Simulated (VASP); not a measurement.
# Ti (P6_3/mmc) in VASP: settings compared

Aim: see how the results for Ti move with the level of theory and the settings. Levels: PBEsol+D4, PBE, RPBE+D3(BJ). Tasks: single point, relaxation of cell and atoms.

All numbers are computed with VASP 6.6.1; they aren't measurements. Logs are shortened: lines on timing, memory, paths and dates and some standing lists are left out, and cuts for length are marked.

### 1 The cell of the first run

It takes space group P6_3/mmc (No. 194, hexagonal). The conventional cell has a = 2.895 Å, b = 2.895 Å, c = 4.565 Å, α = 90.00°, β = 90.00°, γ = 120.00°. Within 3.7 Å of Ti (site symmetry -6m2) lie 12 Ti at 2.83 to 2.90 Å.

### 2 Single point, PBEsol+D4

Input file INCAR:

```
SYSTEM = Ti
ALGO = Normal
EDIFF = 1E-6
ENCUT = 520
GGA = PS
ISIF = 2
ISMEAR = -1
IVDW = 13
LASPH = .TRUE.
LCHARG = .TRUE.
LELF = .TRUE.
LREAL = .FALSE.
LVHAR = .TRUE.
LWAVE = .FALSE.
NBANDS = 19
NELM = 60
PREC = Accurate
SIGMA = 0.05
```

Input file KPOINTS:

```
k-points
0
G
  10 10 6
  0 0 0
```

Input file POSCAR:

```
Ti
1.0
    2.8951163221      0.0000000000      0.0000000000
   -1.4475581611      2.5072442819      0.0000000000
    0.0000000000      0.0000000000      4.5650182276
Ti
2
Direct
    0.6666666667      0.3333333333      0.7500000000
    0.3333333333      0.6666666667      0.2500000000
```

Potentials or basis: VASP PAW PBE potentials, release 64 (Ti_sv).

The run is started by

```
$ cat potpaw_PBE.64/Ti_sv/POTCAR > POTCAR
$ mpirun -np 1 vasp_std > vasp.out
```

OUTCAR:

```text
SYSTEM = Ti
   EDIFF = 1E-6
   ENCUT = 520
   GGA = PS
   ISIF = 2
   ISMEAR = -1
   IVDW = 13
   LASPH = .TRUE.
   LREAL = .FALSE.
   NELM = 60
   PREC = Accurate

 ion  position               nearest neighbor table
   1  0.667  0.333  0.750-   2 2.83   2 2.83   2 2.83   2 2.83   2 2.83   2 2.83
   2  0.333  0.667  0.250-   1 2.83   1 2.83   1 2.83   1 2.83   1 2.83   1 2.83

  LATTYP: Found a hexagonal cell.
 ALAT       =     2.8951163221
 C/A-ratio  =     1.5767995893

  Lattice vectors:

 A1 = (   2.8951163221,   0.0000000000,   0.0000000000)
 A2 = (  -1.4475581611,   2.5072442819,   0.0000000000)
 A3 = (   0.0000000000,   0.0000000000,   4.5650182276)

Analysis of symmetry for initial positions (statically):
=====================================================================
 Subroutine PRICEL returns:
 Original cell was already a primitive cell.

 Routine SETGRP: Setting up the symmetry group for a
 hexagonal supercell.

 Subroutine GETGRP returns: Found 24 space group operations
 (whereof 12 operations were pure point group operations)
 out of a pool of 24 trial point group operations.

The static configuration has the point symmetry D_3d.
 The point group associated with its full space group is D_6h.

Analysis of symmetry for dynamics (positions and initial velocities):
=====================================================================
 Subroutine PRICEL returns:
 Original cell was already a primitive cell.

 Routine SETGRP: Setting up the symmetry group for a
 hexagonal supercell.

 Subroutine GETGRP returns: Found 24 space group operations
 (whereof 12 operations were pure point group operations)
 out of a pool of 24 trial point group operations.

The dynamic configuration has the point symmetry D_3d.
 The point group associated with its full space group is D_6h.

 Subroutine INISYM returns: Found 24 space group operations
 (whereof 12 operations are pure point group operations),
 and found     1 'primitive' translations

----------------------------------------------------------------------------------------

                                     Primitive cell

  volume of cell :      33.1364

  direct lattice vectors                    reciprocal lattice vectors
     2.895116322  0.000000000  0.000000000     0.345409265  0.199422132  0.000000000
    -1.447558161  2.507244282  0.000000000     0.000000000  0.398844264  0.000000000
     0.000000000  0.000000000  4.565018228     0.000000000  0.000000000  0.219057176

  length of vectors
     2.895116322  2.895116322  4.565018228     0.398844264  0.398844264  0.219057176

  position of ions in fractional coordinates (direct lattice)
     0.666666667  0.333333333  0.750000000
     0.333333333  0.666666667  0.250000000

  ion indices of the primitive-cell ions
   primitive index   ion index
                 1           1
                 2           2

----------------------------------------------------------------------------------------

 KPOINTS: k-points

Automatic generation of k-mesh.
 Grid dimensions read from file:
 generate k-points for:   10   10    6

 Generating k-lattice:

  Cartesian coordinates                     Fractional coordinates (reciprocal lattice)
     0.034540926  0.019942213  0.000000000     0.100000000  0.000000000  0.000000000
     0.000000000  0.039884426  0.000000000     0.000000000  0.100000000  0.000000000
     0.000000000  0.000000000  0.036509529     0.000000000  0.000000000  0.166666667

  Length of vectors
     0.039884426  0.039884426  0.036509529

  Shift w.r.t. Gamma in fractional coordinates (k-lattice)
     0.000000000  0.000000000  0.000000000

 Subroutine IBZKPT returns following result:
 ===========================================

 Found     56 irreducible k-points:

 Following reciprocal coordinates:
            Coordinates               Weight
  0.000000  0.000000  0.000000      1.000000
  0.100000  0.000000  0.000000      6.000000
  0.200000  0.000000  0.000000      6.000000
  0.300000 -0.000000  0.000000      6.000000
  0.400000  0.000000  0.000000      6.000000
  0.500000  0.000000  0.000000      3.000000
[... 16 lines left out ...]
  0.300000  0.100000  0.166667     24.000000
  0.400000  0.100000  0.166667     24.000000
 [... further k-points ...]
   k-points           NKPTS =     56   k-points in BZ     NKDIM =     56   number of bands    NBANDS=     19
   number of dos      NEDOS =    301   number of ions     NIONS =      2
   total plane-waves  NPLWV =  20736
   dimension x,y,z NGX =    24 NGY =   24 NGZ =   36
   dimension x,y,z NGXF=    48 NGYF=   48 NGZF=   72
   ions per type =               2
   NGX,Y,Z   is equivalent  to a cutoff of  13.78, 13.78, 13.11 a.u.
   NGXF,Y,Z  is equivalent  to a cutoff of  27.56, 27.56, 26.22 a.u.
 SYSTEM =  Ti
   PREC   = accura    normal or accurate (medium, high low for compatibility)
   ISTART =      0    job   : 0-new  1-cont  2-samecut
   ICHARG =      2    charge: 1-file 2-atom 10-const
   ISPIN  =      1    spin polarized calculation?
   LNONCOLLINEAR =      F non collinear calculations
   LSORBIT =      F    spin-orbit coupling
   LASPH  =      T    aspherical Exc in radial PAW
   ENCUT  =  520.0 eV  38.22 Ry    6.18 a.u.   5.38  5.38  8.49*2*pi/ulx,y,z
   NELM   =     60;   NELMIN=  2; NELMDL= -5     # of ELM steps
   EDIFF  = 0.1E-05   stopping-criterion for ELM
   LREAL  =      F    real-space projection
   EDIFFG = 0.1E-04   stopping-criterion for IOM
   NSW    =      0    number of steps for IOM
   IBRION =     -1    ionic relax: 0-MD 1-quasi-New 2-CG
   NFREE  =      0    steps in history (QN), initial steepest desc. (CG)
   ISIF   =      2    stress and relaxation
   ISYM   =      2    0-nonsym 1-usesym 2-fastsym
   POTIM  = 0.5000    time-step for ionic-motion
   TEBEG  =    0.0;   TEEND  =   0.0 temperature during run
   PSTRESS=    0.0 pullay stress
   NELECT =      24.0000    total number of electrons
   NUPDOWN=      -1.0000    fix difference up-down
   EMIN   =  10.00;   EMAX   =-10.00  energy-range for DOS
   EFERMI =   0.00;   METHOD = LEGACY
   ISMEAR =    -1;   SIGMA  =   0.05  broadening in eV -4-tet -1-fermi 0-gaus
   EFERMI_NEDOS =   21; number of points for ismear=-14 and -15
   IALGO  =     38    algorithm
   IMIX   =      4    mixing-type and parameters
     AMIX     =   0.40;   BMIX     =  1.00
     AMIX_MAG =   1.60;   BMIX_MAG =  1.00
  volume/ion in A,a.u.               =      16.57       111.81
  Fermi-wavevector in a.u.,A,eV,Ry     =   1.470201  2.778278 29.408889  2.161492
  Thomas-Fermi vector in A             =   2.585487
   LORBIT       =      0    0 simple, 1 ext, 2 COOP (PROOUT), +10 PAW based schemes
   GGA     = PS    functional components
   LHFCALC =     F    Hartree Fock is set to
   AEXX    =    0.0000 exact exchange contribution
   IVDW    =    13    specifies the selected vdW correction
   LEPSILON=     F    determine dielectric tensor
   LRPA    =     F    only Hartree local field effects (RPA)
 non-spin polarized calculation
  energy-cutoff  :      520.00
  volume of cell :       33.14
 maximum number of plane-waves:       917
 NGX is ok and might be reduce to    24

 number of electron      23.9999998 magnetization

 Free energy of the ion-electron system (eV)
  ---------------------------------------------------
  ext. energy  EPLUGINS =         0.00000000
  ---------------------------------------------------
  free energy    TOTEN  =       -16.68463196 eV

  energy without entropy =      -16.66566191  energy(sigma->0) =      -16.67514694

 E-fermi :   8.7075     XC(G=0): -11.8624

 val. band max:        8.6918123368   @ k =   0.3000   0.2000   0.5000
 cond. band min:       8.7396298104   @ k =   0.3000   0.2000   0.3333
 fundamental gap:      0.0478174736
 Fermi energy:         8.7074692000

 k-point     1 :       0.0000    0.0000    0.0000
  band No.  band energies     occupation
      1     -47.8353      2.00000
      2     -47.6637      2.00000
      3     -24.5911      2.00000
      4     -23.8350      2.00000
      5     -23.8350      2.00000
      6     -23.7474      2.00000
[... 11 lines left out ...]
     18      10.3938      0.00000
     19      12.0583      0.00000

 k-point     2 :       0.1000    0.0000    0.0000
  band No.  band energies     occupation
      1     -47.8233      2.00000
      2     -47.6591      2.00000
      3     -24.5653      2.00000
      4     -23.8871      2.00000
      5     -23.8525      2.00000
      6     -23.7687      2.00000
[... 11 lines left out ...]
     18      10.2398      0.00000
     19      12.1455      0.00000

 k-point     3 :       0.2000    0.0000    0.0000
  band No.  band energies     occupation
      1     -47.7911      2.00000
      2     -47.6482      2.00000
      3     -24.4931      2.00000
      4     -24.0245      2.00000
      5     -23.9058      2.00000
      6     -23.8961      2.00000
[... 11 lines left out ...]
     18      10.7560      0.00000
     19      12.3080      0.00000

 k-point     4 :       0.3000   -0.0000    0.0000
  band No.  band energies     occupation
      1     -47.7483      2.00000
      2     -47.6375      2.00000
      3     -24.3899      2.00000
      4     -24.1964      2.00000
      5     -24.0674      2.00000
      6     -23.9474      2.00000
[... 11 lines left out ...]
     18      11.4714      0.00000
     19      12.4362      0.00000

 k-point     5 :       0.4000    0.0000    0.0000
  band No.  band energies     occupation
      1     -47.7086      2.00000
      2     -47.6335      2.00000
      3     -24.3360      2.00000
      4     -24.2828      2.00000
      5     -24.1929      2.00000
      6     -23.9873      2.00000
[... 11 lines left out ...]
     18      12.2882      0.00000
     19      12.5062      0.00000
[... 334 lines left out ...]
      2     -47.6616      2.00000
      3     -24.4766      2.00000
      4     -23.9528      2.00000
      5     -23.9378      2.00000
      6     -23.8669      2.00000
[... 11 lines left out ...]
     18      10.7748      0.00000
     19      12.2067      0.00000

 k-point    22 :       0.2000    0.1000    0.1667
  band No.  band energies     occupation
      1     -47.7554      2.00000
      2     -47.6490      2.00000
      3     -24.4141      2.00000
      4     -24.0966      2.00000
      5     -24.0527      2.00000
      6     -23.9246      2.00000
[... 11 lines left out ...]
     18      11.3335      0.00000
     19      12.2932      0.00000

 k-point    23 :       0.3000    0.1000    0.1667
  band No.  band energies     occupation
      1     -47.7159      2.00000
      2     -47.6398      2.00000
      3     -24.3779      2.00000
      4     -24.2243      2.00000
      5     -24.1402      2.00000
      6     -23.9821      2.00000
[... 11 lines left out ...]
     18      11.9432      0.00000
     19      12.5155      0.00000

 k-point    24 :       0.4000    0.1000    0.1667
  band No.  band energies     occupation
      1     -47.6870      2.00000
      2     -47.6384      2.00000
      3     -24.4132      2.00000
      4     -24.2764      2.00000
      5     -24.1502      2.00000
      6     -24.0075      2.00000
[... 11 lines left out ...]
     18      12.3567      0.00000
     19      13.1278      0.00000

 [... further k-points ...]

------------------------ aborting loop because EDIFF is reached ----------------------------------------

  DFT-D4 for vdW energy calculation

  Edisp (eV):   -0.24577

  FORCE on cell =-STRESS in cart. coord.  units (eV):
  Direction    XX          YY          ZZ          XY          YZ          ZX
  --------------------------------------------------------------------------------------
  -------------------------------------------------------------------------------------
  Total      -0.05714    -0.05714    -0.05629     0.00000    -0.00000     0.00000
  in kB      -2.76257    -2.76257    -2.72160     0.00000    -0.00000     0.00000
  external pressure =       -2.75 kB  Pullay stress =        0.00 kB

 VOLUME and BASIS-vectors are now :
 -----------------------------------------------------------------------------
  energy-cutoff  :      520.00
  volume of cell :       33.14
      direct lattice vectors                 reciprocal lattice vectors
     2.895116322  0.000000000  0.000000000     0.345409265  0.199422132  0.000000000
    -1.447558161  2.507244282  0.000000000     0.000000000  0.398844264  0.000000000
     0.000000000  0.000000000  4.565018228     0.000000000  0.000000000  0.219057176

 POSITION                                       TOTAL-FORCE (eV/Angst)
 -----------------------------------------------------------------------------------
      1.44756      0.83575      3.42376        -0.000000      0.000000      0.000000
     -0.00000      1.67150      1.14125         0.000000     -0.000000      0.000000
 -----------------------------------------------------------------------------------
    total drift:                               -0.000000      0.000000     -0.000000

  FREE ENERGIE OF THE ION-ELECTRON SYSTEM (eV)
  ---------------------------------------------------
  free  energy   TOTEN  =       -16.9304048186 eV

  energy  without entropy=      -16.9114347658  energy(sigma->0) =      -16.92091979
```

Run time: 24 s. Hardware: 1 thread of Intel Xeon Platinum 8259CL at 2.50GHz (Skylake/Cascade Lake), shared host; peak memory 0.17 GiB.

Results:

```
Free energy                : -16.9304 eV
Pressure                   : -0.3 GPa
Band gap on the k mesh     : zero (bands 12 and 13 overlap by 0.99 eV)
Dispersion energy per atom : -0.123 eV
```

Caveat: the PAW data sets were made with another functional, which shifts forces and pressure a little.

### 3 Single point, PBE

This run uses another cell than the first one, of 17.40 Å³/atom.

Input file INCAR:

```
PREC     = Accurate       # precision mode
ENCUT    = 520            # plane-wave cutoff, eV
EDIFF    = 1E-6           # SCF threshold, eV
ISMEAR   = -1             # smearing method
SIGMA    = 0.05           # smearing width, eV
LREAL    = False          # projectors in reciprocal space
LASPH    = True           # aspherical terms in the spheres
NELM     = 60             # most SCF steps
ALGO     = Normal         # electronic algorithm
ISIF     = 2              # what is computed and relaxed
LWAVE    = False          # write WAVECAR
LCHARG   = False          # write CHGCAR
GGA      = PE             # functional
NBANDS   = 19             # bands
```

Input file KPOINTS:

```
Automatic mesh
0
Gamma
  10 10 6
```

Input file POSCAR:

```
Ti
1.0
    2.9399268639      0.0000000000      0.0000000000
   -1.4699634320      2.5460513494      0.0000000000
    0.0000000000      0.0000000000      4.6484223080
Ti
2
Direct
    0.6666666667      0.3333333333      0.7500000000
    0.3333333333      0.6666666667      0.2500000000
```

Potentials or basis: VASP PAW PBE potentials, release 64 (Ti_sv).

The run is started by

```
$ cat potpaw_PBE.64/Ti_sv/POTCAR > POTCAR
$ mpirun -np 1 vasp_std > vasp.out
```

OUTCAR:

```text
PREC = Accurate
   ENCUT = 520
   EDIFF = 1E-6
   ISMEAR = -1
   LREAL = False
   LASPH = True
   NELM = 60
   ISIF = 2
   GGA = PE

 ion  position               nearest neighbor table
   1  0.667  0.333  0.750-   2 2.88   2 2.88   2 2.88   2 2.88   2 2.88   2 2.88
   2  0.333  0.667  0.250-   1 2.88   1 2.88   1 2.88   1 2.88   1 2.88   1 2.88

  LATTYP: Found a hexagonal cell.
 ALAT       =     2.9399268639
 C/A-ratio  =     1.5811353558

  Lattice vectors:

[... 715 lines left out ...]
 [... further k-points ...]

------------------------ aborting loop because EDIFF is reached ----------------------------------------

  FORCE on cell =-STRESS in cart. coord.  units (eV):
  Direction    XX          YY          ZZ          XY          YZ          ZX
  --------------------------------------------------------------------------------------
  -------------------------------------------------------------------------------------
  Total       -0.0435330     -0.0435330     -0.0632484      0.0000000     -0.0000000      0.0000000
  in kB       -2.0045639     -2.0045639     -2.9123990      0.0000000     -0.0000000      0.0000000
  external PRESSURE =      -2.3071756 kB  Pullay stress =       0.0000000 kB

 VOLUME and BASIS-vectors are now :
 -----------------------------------------------------------------------------
  energy-cutoff  :      520.00
  volume of cell :       34.79
      direct lattice vectors                 reciprocal lattice vectors
     2.939926864  0.000000000  0.000000000     0.340144516  0.196382528  0.000000000
    -1.469963432  2.546051349  0.000000000     0.000000000  0.392765056  0.000000000
     0.000000000  0.000000000  4.648422308     0.000000000  0.000000000  0.215126753

 POSITION                                       TOTAL-FORCE (eV/Angst)
 -----------------------------------------------------------------------------------
      1.46996      0.84868      3.48632        -0.000000      0.000000      0.000000
     -0.00000      1.69737      1.16211         0.000000      0.000000      0.000000
 -----------------------------------------------------------------------------------
    total drift:                                0.000000     -0.000000      0.000000

  FREE ENERGIE OF THE ION-ELECTRON SYSTEM (eV)
  ---------------------------------------------------
  free  energy   TOTEN  =       -15.6786941976 eV

  energy  without entropy=      -15.6591296796  energy(sigma->0) =      -15.66891194
```

OSZICAR:

```text
N       E                     dE             d eps       ncg     rms          rms(c)
DAV:   1     0.264497601353E+03    0.26450E+03   -0.13068E+04  2128   0.157E+03
DAV:   2     0.126334807571E+02   -0.25186E+03   -0.24787E+03  2220   0.440E+02
DAV:   3    -0.164255845108E+02   -0.29059E+02   -0.28711E+02  3921   0.124E+02
DAV:   4    -0.177057533053E+02   -0.12802E+01   -0.12788E+01  2439   0.268E+01
DAV:   5    -0.177670086780E+02   -0.61255E-01   -0.61250E-01  3155   0.424E+00    0.118E+01
DAV:   6    -0.156760965127E+02    0.20909E+01   -0.76075E+00  2443   0.277E+01    0.296E+00
DAV:   7    -0.156599029561E+02    0.16194E-01   -0.69344E-01  3187   0.609E+00    0.206E+00
DAV:   8    -0.156863064493E+02   -0.26403E-01   -0.20080E-01  2378   0.513E+00    0.698E-01
DAV:   9    -0.156782976248E+02    0.80088E-02   -0.45229E-02  2432   0.215E+00    0.709E-02
DAV:  10    -0.156786544176E+02   -0.35679E-03   -0.29257E-03  3012   0.324E-01    0.798E-02
DAV:  11    -0.156787053060E+02   -0.50888E-04   -0.14225E-04  2548   0.822E-02    0.350E-02
DAV:  12    -0.156786932362E+02    0.12070E-04   -0.36201E-05  2479   0.494E-02    0.385E-03
DAV:  13    -0.156786941976E+02   -0.96141E-06   -0.80766E-07  1517   0.863E-03
   1 F= -.15678694E+02 E0= -.15668912E+02  d E =-.195645E-01
```

Wall time 24 s (1 thread of Intel Xeon Platinum 8259CL at 2.50GHz (Skylake/Cascade Lake), shared host); peak memory 0.17 GiB.

Results:

```
Free energy            : -15.6787 eV
Pressure               : -0.2 GPa
Band gap on the k mesh : zero (bands 12 and 13 overlap by 1.00 eV)
```

Levels at points of the mesh, in eV from the Fermi level:
```csv
k point,band 9,band 10,band 11,band 12,band 13,band 14,band 15,band 16
"(0.00, 0.00, 0.00)",-6.20,-2.68,0.78,0.78,0.79,0.90,1.28,1.28
"(0.50, 0.00, 0.00)",-2.34,-2.14,-1.83,-0.63,0.48,0.64,1.19,3.33
"(0.00, 0.00, 0.50)",-4.34,-4.34,0.10,0.10,0.68,0.68,0.68,0.68
"(0.50, 0.00, 0.50)",-2.53,-2.53,-0.80,-0.80,1.33,1.33,1.73,1.73
```

[end of part 1 of 2]

The gap in the log of VASP goes by the Fermi energy; the results here count the filled bands.